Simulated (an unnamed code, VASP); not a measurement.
**WC: VASP beside the unnamed code**

POSCAR

```
WC
1.0
    2.9005014360      0.0000000000      0.0000000000
   -1.4502507180      2.5119079273      0.0000000000
    0.0000000000      0.0000000000      2.8290000000
W C
1 1
Direct
    0.0096134677      0.0070375468      0.0000000000
    0.6666666667      0.3333333333      0.5000000000
```

The input INCAR.step1:

```
SYSTEM = WC
ALGO = Normal ; EDIFF = 1E-4
ENCUT = 520 ; GGA = PE
ISMEAR = 0 ; LASPH = .TRUE.
LCHARG = .FALSE. ; LREAL = .FALSE.
LWAVE = .TRUE. ; NBANDS = 16
NELM = 100 ; PREC = Accurate
SIGMA = 0.15
```

File INCAR.step2:

```
SYSTEM = WC
ALGO = Normal ; EDIFF = 1E-6
ENCUT = 520 ; ISIF = 2
ISMEAR = 0 ; ISTART = 1
LASPH = .TRUE. ; LCHARG = .FALSE.
LMIXTAU = .TRUE. ; LREAL = .FALSE.
LWAVE = .FALSE. ; METAGGA = R2SCAN
NBANDS = 16 ; NELM = 100
PREC = Accurate ; SIGMA = 0.15
```

The input KPOINTS:

```
k-points
0
G
  18 18 16
  0 0 0
```

Input for the unnamed code:

```yaml
crystal:
  lattice:
    - [2.900501436, 0.0, 0.0]
    - [-1.450250718, 2.5119079273, 0.0]
    - [0.0, 0.0, 2.829]
  atoms:
    - { symbol: W, position: [0.0096134677, 0.0070375468, 0.0] }
    - { symbol: C, position: [0.6666666667, 0.3333333333, 0.5] }
basis:
  ecutwfc: 500
kpoints:
  mp_grid: { grid: [18, 18, 16] }
hamiltonian:
  xc: r2scan
scf:
  occupations: { method: gaussian, width: 0.15 }
output:
  forces: true
  stress: true
  eigenvalues: true
```

Change from the starting cell: all W atoms moved +0.025 Å, as atom 1 along Cartesian [1 1 0].

Alike in both runs: task single point; functional r2SCAN; k mesh 18 × 18 × 16; occupations gaussian, width 0.15 eV; no spin polarisation.

|  | VASP | unnamed code |
| --- | --- | --- |
| version | VASP 6.6.1 | unnamed code |
| potentials or method | VASP PAW PBE potentials, release 64 (W_sv, C) | scalar-relativistic, plane waves, PAW |
| plane-wave cutoff (eV) | 520 | 500 |
| valence electrons in the cell | 18 | 18 |

|  | VASP | unnamed code | unnamed code less VASP |
| --- | --- | --- | --- |
| gap on the k mesh at the Fermi level (eV) | none | none | - |
| pressure (GPa) | 6.4 | 4.4 | -1.98 |
| traceless stress, the component that is largest in VASP (GPa) | 0.79 | 0.88 | +0.089 |
| rms of the force components (eV/Å) | 0.239 | 0.237 | -0.0019 |

VASP's potentials were made for PBE, not for r2SCAN. Atom by atom the forces differ by 0.002 eV/Å (rms over components). A gap of «none» marks a metal or a gap that the smearing closes. With one functional, cell and mesh, what is left measures potentials, basis and numerics.

Neither program's run includes spin-orbit coupling.

Run times:

- unnamed code: 76 s of wall time on 1 thread of an Intel Xeon at 2.7 GHz, started by `dft run input.yaml --threads 1 --pin off --max-ram 2560MiB --backend cpu --events-out ev --progress --plain --runs-dir out`.

Each time is that of a single run on a shared host, so it is rough. A run may also have computed things that aren't shown. The unnamed code was a development build. These times show the scale of the cost.
